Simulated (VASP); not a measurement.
# Al3Cu (P4/mmm) in VASP: notebook

Al3Cu is run at these levels: r2SCAN; tasks: single point.

Program: VASP 6.6.1. These are calculated values, not measurements. Logs are shortened: lines on timing, memory, paths and dates and some standing lists are left out, and cuts for length are marked.

## (1) The cell of the first run

The structure is tetragonal, space group P4/mmm (No. 123). Conventional cell: a = 2.760 Å, b = 2.760 Å, c = 7.744 Å, α = 90.00°, β = 90.00°, γ = 90.00°. Within 3.6 Å of Al (site symmetry 4/mmm) lie 12 Al at 2.76 to 2.90 Å. Within 3.5 Å of Al (site symmetry 4mm) lie 4 Cu at 2.61 Å and 9 Al at 2.76 to 3.46 Å. Cu (site symmetry 4/mmm) has 8 Al at 2.61 Å and 4 Cu at 2.76 Å within 3.4 Å.

## (2) Single point, r2SCAN (uniaxial strain along c: +2.0 %)

Contents of POSCAR:

```
Al3Cu
1.0
    2.7599119595      0.0000000000      0.0000000000
    0.0000000000      2.7599119595      0.0000000000
    0.0000000000      0.0000000000      7.7437003756
Al Cu
3 1
Direct
    0.0000000000      0.0000000000      0.5000000000
    0.5000000000      0.5000000000      0.2235679419
    0.5000000000      0.5000000000      0.7764320581
    0.0000000000      0.0000000000      0.0000000000
```

Contents of INCAR.step1:

```
SYSTEM = Al3Cu
PREC = Accurate
ENCUT = 520
ISMEAR = 0
SIGMA = 0.1
LREAL = .FALSE.
LASPH = .TRUE.
NELM = 60
NBANDS = 18
GGA = PE
ALGO = Normal
EDIFF = 1E-4
LWAVE = .TRUE.
LCHARG = .FALSE.
```

Contents of INCAR.step2:

```
SYSTEM = Al3Cu
PREC = Accurate
ENCUT = 520
EDIFF = 1E-6
ISMEAR = 0
SIGMA = 0.1
LREAL = .FALSE.
LASPH = .TRUE.
NELM = 60
ALGO = Normal
ISIF = 2
LWAVE = .FALSE.
LCHARG = .FALSE.
METAGGA = R2SCAN
LMIXTAU = .TRUE.
NBANDS = 18
ISTART = 1
```

Contents of KPOINTS:

```
Automatic mesh
0
G
  18 18 8
  0 0 0
```

Potentials or basis: VASP PAW PBE potentials, release 64 (Al, Cu).

Launch:

```
cat potpaw_PBE.64/Al/POTCAR potpaw_PBE.64/Cu/POTCAR > POTCAR
cp INCAR.step1 INCAR
mpirun -np 1 vasp_std > vasp.out
cp INCAR.step2 INCAR
mpirun -np 1 vasp_std > vasp.out
```

OUTCAR:

```text
SYSTEM = Al3Cu
   PREC = Accurate
   ENCUT = 520
   EDIFF = 1E-6
   ISMEAR = 0
   LREAL = .FALSE.
   LASPH = .TRUE.
   NELM = 60
   ISIF = 2
   METAGGA = R2SCAN
   ISTART = 1

 ion  position               nearest neighbor table
   1  0.000  0.000  0.500-   2 2.90   3 2.90   2 2.90   3 2.90   2 2.90   3 2.90   2 2.90   3 2.90

   2  0.500  0.500  0.224-   4 2.61   4 2.61   4 2.61   4 2.61   1 2.90   1 2.90   1 2.90   1 2.90

   3  0.500  0.500  0.776-   4 2.61   4 2.61   4 2.61   4 2.61   1 2.90   1 2.90   1 2.90   1 2.90

   4  0.000  0.000  0.000-   2 2.61   3 2.61   2 2.61   3 2.61   2 2.61   3 2.61   2 2.61   3 2.61

  LATTYP: Found a simple tetragonal cell.
 ALAT       =     2.7599119595
 C/A-ratio  =     2.8057780426

  Lattice vectors:

 A1 = (   2.7599119595,   0.0000000000,   0.0000000000)
 A2 = (   0.0000000000,   2.7599119595,   0.0000000000)
 A3 = (   0.0000000000,   0.0000000000,   7.7437003756)

Analysis of symmetry for initial positions (statically):
=====================================================================
 Subroutine PRICEL returns:
 Original cell was already a primitive cell.

 Routine SETGRP: Setting up the symmetry group for a
 simple tetragonal supercell.

 Subroutine GETGRP returns: Found 16 space group operations
 (whereof 16 operations were pure point group operations)
 out of a pool of 16 trial point group operations.

The static configuration has the point symmetry D_4h.

Analysis of symmetry for dynamics (positions and initial velocities):
=====================================================================
 Subroutine PRICEL returns:
 Original cell was already a primitive cell.

 Routine SETGRP: Setting up the symmetry group for a
 simple tetragonal supercell.

 Subroutine GETGRP returns: Found 16 space group operations
 (whereof 16 operations were pure point group operations)
 out of a pool of 16 trial point group operations.

The dynamic configuration has the point symmetry D_4h.

 Subroutine INISYM returns: Found 16 space group operations
 (whereof 16 operations are pure point group operations),
 and found     1 'primitive' translations

----------------------------------------------------------------------------------------

                                     Primitive cell

  volume of cell :      58.9846

  direct lattice vectors                    reciprocal lattice vectors
     2.759911960  0.000000000  0.000000000     0.362330398  0.000000000  0.000000000
     0.000000000  2.759911960  0.000000000     0.000000000  0.362330398  0.000000000
     0.000000000  0.000000000  7.743700376     0.000000000  0.000000000  0.129137228

  length of vectors
     2.759911960  2.759911960  7.743700376     0.362330398  0.362330398  0.129137228

  position of ions in fractional coordinates (direct lattice)
     0.000000000  0.000000000  0.500000000
     0.500000000  0.500000000  0.223567942
     0.500000000  0.500000000  0.776432058
     0.000000000  0.000000000  0.000000000

  ion indices of the primitive-cell ions
   primitive index   ion index
                 1           1
                 2           2
                 3           3
                 4           4

----------------------------------------------------------------------------------------

 KPOINTS: Automatic mesh

Automatic generation of k-mesh.
 Grid dimensions read from file:
 generate k-points for:   18   18    8

 Generating k-lattice:

  Cartesian coordinates                     Fractional coordinates (reciprocal lattice)
     0.020129467  0.000000000  0.000000000     0.055555556  0.000000000  0.000000000
     0.000000000  0.020129467  0.000000000     0.000000000  0.055555556  0.000000000
     0.000000000  0.000000000  0.016142153     0.000000000  0.000000000  0.125000000

  Length of vectors
     0.020129467  0.020129467  0.016142153

  Shift w.r.t. Gamma in fractional coordinates (k-lattice)
     0.000000000  0.000000000  0.000000000

 Subroutine IBZKPT returns following result:
 ===========================================

 Found    275 irreducible k-points:

 Following reciprocal coordinates:
            Coordinates               Weight
  0.000000  0.000000  0.000000      1.000000
  0.055556  0.000000  0.000000      4.000000
  0.111111  0.000000  0.000000      4.000000
  0.166667  0.000000  0.000000      4.000000
  0.222222  0.000000  0.000000      4.000000
  0.277778  0.000000  0.000000      4.000000
[... 16 lines left out ...]
  0.277778  0.111111  0.000000      8.000000
  0.333333  0.111111  0.000000      8.000000
 [... further k-points ...]
   k-points           NKPTS =    275   k-points in BZ     NKDIM =    275   number of bands    NBANDS=     18
   number of dos      NEDOS =    301   number of ions     NIONS =      4
   total plane-waves  NPLWV =  34560
   dimension x,y,z NGX =    24 NGY =   24 NGZ =   60
   dimension x,y,z NGXF=    48 NGYF=   48 NGZF=  120
   ions per type =               3   1
   NGX,Y,Z   is equivalent  to a cutoff of  14.46, 14.46, 12.88 a.u.
   NGXF,Y,Z  is equivalent  to a cutoff of  28.91, 28.91, 25.76 a.u.
 SYSTEM =  Al3Cu
   PREC   = accura    normal or accurate (medium, high low for compatibility)
   ISTART =      1    job   : 0-new  1-cont  2-samecut
   ICHARG =      0    charge: 1-file 2-atom 10-const
   ISPIN  =      1    spin polarized calculation?
   LNONCOLLINEAR =      F non collinear calculations
   LSORBIT =      F    spin-orbit coupling
   LASPH  =      T    aspherical Exc in radial PAW
   ENCUT  =  520.0 eV  38.22 Ry    6.18 a.u.   5.13  5.13 14.40*2*pi/ulx,y,z
   NELM   =     60;   NELMIN=  2; NELMDL=  0     # of ELM steps
   EDIFF  = 0.1E-05   stopping-criterion for ELM
   LREAL  =      F    real-space projection
   EDIFFG = 0.1E-04   stopping-criterion for IOM
   NSW    =      0    number of steps for IOM
   IBRION =     -1    ionic relax: 0-MD 1-quasi-New 2-CG
   NFREE  =      0    steps in history (QN), initial steepest desc. (CG)
   ISIF   =      2    stress and relaxation
   ISYM   =      2    0-nonsym 1-usesym 2-fastsym
   POTIM  = 0.5000    time-step for ionic-motion
   TEBEG  =    0.0;   TEEND  =   0.0 temperature during run
   PSTRESS=    0.0 pullay stress
   NELECT =      20.0000    total number of electrons
   NUPDOWN=      -1.0000    fix difference up-down
   EMIN   =  10.00;   EMAX   =-10.00  energy-range for DOS
   EFERMI =   0.00;   METHOD = LEGACY
   ISMEAR =     0;   SIGMA  =   0.10  broadening in eV -4-tet -1-fermi 0-gaus
   EFERMI_NEDOS =   21; number of points for ismear=-14 and -15
   IALGO  =     38    algorithm
   IMIX   =      4    mixing-type and parameters
     AMIX     =   0.40;   BMIX     =  1.00
     AMIX_MAG =   1.60;   BMIX_MAG =  1.00
  volume/ion in A,a.u.               =      14.75        99.51
  Fermi-wavevector in a.u.,A,eV,Ry     =   1.141577  2.157267 17.731082  1.303198
  Thomas-Fermi vector in A             =   2.278277
   LORBIT       =      0    0 simple, 1 ext, 2 COOP (PROOUT), +10 PAW based schemes
   METAGGA = R2SCAN    functional components
   LHFCALC =     F    Hartree Fock is set to
   AEXX    =    0.0000 exact exchange contribution
   IVDW    =     0    specifies the selected vdW correction
   LEPSILON=     F    determine dielectric tensor
   LRPA    =     F    only Hartree local field effects (RPA)
 non-spin polarized calculation
 Gauss-broadening in eV      SIGMA  =   0.10
  energy-cutoff  :      520.00
  volume of cell :       58.98
 maximum number of plane-waves:      1613
 NGX is ok and might be reduce to    24

 number of electron      20.0000001 magnetization

 Free energy of the ion-electron system (eV)
  ---------------------------------------------------
  ext. energy  EPLUGINS =         0.00000000
  ---------------------------------------------------
  free energy    TOTEN  =       -31.41285794 eV

  energy without entropy =      -31.40827232  energy(sigma->0) =      -31.41056513

 E-fermi :   8.4196     XC(G=0): -11.6496

 val. band max:        8.4187581278   @ k =   0.3333   0.0000   0.1250
 cond. band min:       8.4231894250   @ k =   0.5000   0.0000   0.5000
 fundamental gap:      0.0044312973
 Fermi energy:         8.4195759813

 k-point     1 :       0.0000    0.0000    0.0000
  band No.  band energies     occupation
      1      -3.4482      2.00000
      2      -1.0303      2.00000
      3      -0.6225      2.00000
      4       3.7494      2.00000
      5       3.7561      2.00000
      6       4.6933      2.00000
[... 10 lines left out ...]
     17      18.4266      0.00000
     18      18.4350      0.00000

 k-point     2 :       0.0556    0.0000    0.0000
  band No.  band energies     occupation
      1      -3.3840      2.00000
      2      -0.9716      2.00000
      3      -0.5583      2.00000
      4       3.7600      2.00000
      5       3.7767      2.00000
      6       4.6415      2.00000
[... 10 lines left out ...]
     17      18.4472      0.00000
     18      18.4958      0.00000

 k-point     3 :       0.1111    0.0000    0.0000
  band No.  band energies     occupation
      1      -3.1920      2.00000
      2      -0.7960      2.00000
      3      -0.3662      2.00000
      4       3.7879      2.00000
      5       3.8369      2.00000
      6       4.5164      2.00000
[... 10 lines left out ...]
     17      18.6569      0.00000
     18      18.7021      0.00000

 k-point     4 :       0.1667    0.0000    0.0000
  band No.  band energies     occupation
      1      -2.8730      2.00000
      2      -0.5059      2.00000
      3      -0.0481      2.00000
      4       3.8292      2.00000
      5       3.9250      2.00000
      6       4.3651      2.00000
[... 375 lines left out ...]
      4       3.9576      2.00000
      5       4.0600      2.00000
      6       4.2571      2.00000
[... 10 lines left out ...]
     17      18.4295      0.00000
     18      19.6367      0.00000

 k-point    23 :       0.2778    0.1111    0.0000
  band No.  band energies     occupation
      1      -1.6112      2.00000
      2       0.6175      2.00000
      3       1.1923      2.00000
      4       3.9999      2.00000
      5       4.1209      2.00000
      6       4.1227      2.00000
[... 10 lines left out ...]
     17      17.0798      0.00000
     18      18.5554      0.00000

 k-point    24 :       0.3333    0.1111    0.0000
  band No.  band energies     occupation
      1      -0.9281      2.00000
      2       1.1960      2.00000
      3       1.8439      2.00000
      4       3.9324      2.00000
      5       4.0032      2.00000
      6       4.1546      2.00000
[... 10 lines left out ...]
     17      17.0072      0.00000
     18      18.3231      0.00000

 [... further k-points ...]

------------------------ aborting loop because EDIFF is reached ----------------------------------------

  FORCE on cell =-STRESS in cart. coord.  units (eV):
  Direction    XX          YY          ZZ          XY          YZ          ZX
  --------------------------------------------------------------------------------------
  -------------------------------------------------------------------------------------
  Total        0.1351881      0.1351881     -1.5666451      0.0000000      0.0000000      0.0000000
  in kB        3.6720637      3.6720637    -42.5541781      0.0000000      0.0000000      0.0000000
  external PRESSURE =     -11.7366836 kB  Pullay stress =       0.0000000 kB

 VOLUME and BASIS-vectors are now :
 -----------------------------------------------------------------------------
  energy-cutoff  :      520.00
  volume of cell :       58.98
      direct lattice vectors                 reciprocal lattice vectors
     2.759911960  0.000000000  0.000000000     0.362330398  0.000000000  0.000000000
     0.000000000  2.759911960  0.000000000     0.000000000  0.362330398  0.000000000
     0.000000000  0.000000000  7.743700376     0.000000000  0.000000000  0.129137228

 POSITION                                       TOTAL-FORCE (eV/Angst)
 -----------------------------------------------------------------------------------
      0.00000      0.00000      3.87185         0.000000     -0.000000      0.000000
      1.37996      1.37996      1.73124         0.000000      0.000000      0.035677
      1.37996      1.37996      6.01246        -0.000000     -0.000000     -0.035677
      0.00000      0.00000      0.00000         0.000000     -0.000000      0.000000
 -----------------------------------------------------------------------------------
    total drift:                                0.000000      0.000000      0.000000

  FREE ENERGIE OF THE ION-ELECTRON SYSTEM (eV)
  ---------------------------------------------------
  free  energy   TOTEN  =       -31.4128579416 eV

  energy  without entropy=      -31.4082723165  energy(sigma->0) =      -31.41056513
```

Wall time 6.8 min (1 thread of Intel Xeon 6975P-C (Granite Rapids), shared host); peak memory 0.39 GiB.

Results:

| Property | Result |
| --- | --- |
| Free energy | -31.4129 eV |
| Pressure | -1.2 GPa |
| Largest force | 0.036 eV/Å |
| Band gap on the k mesh | zero (bands 10 and 11 overlap by 5.83 eV) |

Forces on the atoms (eV/Å):
```
Al   0.000  0.000  0.000
Al   0.000  0.000  0.036
Al   0.000  0.000 -0.036
Cu   0.000  0.000  0.000
```

Stress tensor (GPa, compression positive):
```
 0.37  0.00  0.00
 0.00  0.37  0.00
 0.00  0.00 -4.26
```

Caveat: the cell differs from its parent crystal (uniaxial strain along c: +2.0 %); the PAW data sets were made with another functional, which shifts forces and pressure a little.

## (3) Single point, r2SCAN (uniaxial strain along c: +2.0 %, then relaxed in part)

Contents of POSCAR:

```
Al3Cu
1.0
    2.7649669796      0.0000000000      0.0000000000
    0.0000000000      2.7649669796      0.0000000000
    0.0000000000      0.0000000000      7.7437003756
Al Cu
3 1
Direct
    0.0000000000      0.0000000000      0.5000000000
    0.5000000000      0.5000000000      0.2236732573
    0.5000000000      0.5000000000      0.7763267427
    0.0000000000      0.0000000000      0.0000000000
```

Contents of INCAR.step1:

```
  ALGO = Normal
  EDIFF = 1E-4
  ENCUT = 520
  GGA = PE
  ISMEAR = 0
  LASPH = T
  LCHARG = F
  LREAL = F
  LWAVE = T
  NBANDS = 18
  NELM = 100
  PREC = Accurate
  SIGMA = 0.1
```

Contents of INCAR.step2:

```
  ALGO = Normal
  EDIFF = 1E-7
  ENCUT = 520
  ISIF = 2
  ISMEAR = 0
  ISTART = 1
  LASPH = T
  LCHARG = F
  LMIXTAU = T
  LREAL = F
  LWAVE = F
  METAGGA = R2SCAN
  NBANDS = 18
  NELM = 100
  PREC = Accurate
  SIGMA = 0.1
```

Contents of KPOINTS:

```
k-points
0
Gamma
  18 18 8
```

Potentials or basis: VASP PAW PBE potentials, release 64 (Al, Cu).

Launch:

```
cat potpaw_PBE.64/Al/POTCAR potpaw_PBE.64/Cu/POTCAR > POTCAR
cp INCAR.step1 INCAR
mpirun -np 1 vasp_std > vasp.out
cp INCAR.step2 INCAR
mpirun -np 1 vasp_std > vasp.out
```

It took 8.1 min on 1 thread of Intel Xeon 6975P-C (Granite Rapids), shared host; peak memory 0.4 GiB.

Results (log left out):

- Free energy: -31.4130 eV
- Pressure: -1.6 GPa
- Largest force: 0.020 eV/Å
- Band gap on the k mesh: zero (bands 10 and 11 overlap by 5.83 eV)

Forces in eV/Å, atoms in the order of the input:
```
Al   0.000  0.000  0.000
Al   0.000  0.000  0.020
Al   0.000  0.000 -0.020
Cu   0.000  0.000  0.000
```

Stress tensor (GPa, compression positive):
```
-0.19  0.00  0.00
 0.00 -0.19  0.00
 0.00  0.00 -4.40
```

Levels at points of the mesh, in eV from the Fermi level:
```tsv
k point	band 7	band 8	band 9	band 10	band 11	band 12	band 13	band 14
(0.00, 0.00, 0.00)	-3.71	-3.31	-2.28	0.19	6.78	7.37	7.37	8.35
(0.50, 0.00, 0.00)	-3.83	-3.79	-3.61	-2.52	-1.90	2.53	3.80	4.01
(0.50, 0.50, 0.00)	-2.59	-0.39	-0.23	0.19	0.19	0.46	0.46	0.72
(0.00, 0.00, 0.50)	-3.71	-3.71	-3.31	3.77	5.36	6.78	7.91	7.91
(0.50, 0.00, 0.50)	-3.79	-3.61	-2.76	-1.20	-1.16	0.01	0.72	8.68
(0.50, 0.50, 0.50)	-1.83	-1.74	-1.74	-0.42	-0.41	0.72	2.00	3.40
```

Caveat: the cell differs from its parent crystal (uniaxial strain along c: +2.0 %, then relaxed in part); the PAW data sets were made with another functional, which shifts forces and pressure a little.

(Continued in part 2 of 2.)
